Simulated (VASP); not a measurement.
Runs of VASP 6.6.1 on Ag. The structure is that of space group Fm-3m (No. 225), or close to it. The cells are those of the table. 

```tsv
cell	gap on the mesh (eV)	pressure (GPa)
a = 2.890, b = 2.890, c = 2.817 Å, angles 60.8, 60.8, 58.3°, 1 atom	none	4.8
a = 2.853, b = 2.853, c = 2.817 Å, angles 60.4, 60.4, 59.2°, 1 atom	none	8.2
a = 2.853, b = 2.853, c = 2.889 Å, angles 59.6, 59.6, 60.8°, 1 atom	none	(a)
a = 2.928, b = 2.928, c = 2.817 Å, angles 61.2, 61.2, 57.5°, 1 atom	none	2.0
```

Alike in all rows: task single point; level r2SCAN; potentials or basis VASP PAW PBE potentials, release 64 (Ag); no spin polarisation; k mesh 20 × 20 × 20; cutoff (eV) 520; smearing gaussian 0.15 eV.

Question: Estimate the missing entries.

Answer: (a) 4.7.

Caveats: the PAW data sets were made with another functional, which shifts forces and pressure a little; the cell stands under pressure (at least some runs).

A k mesh can miss the band edges, and the runs leave out spin-orbit coupling on Ag.

A gap of «none» marks levels without a gap at the run's occupations.

Time and hardware: 4 timed runs behind this (r2SCAN single point) needed 2.1 to 2.3 min of wall time each, on one MPI rank of Intel Xeon 6975P-C (Granite Rapids). Launch command: `mpirun -np 1 vasp_std > vasp.out`. The hosts were shared with other jobs.
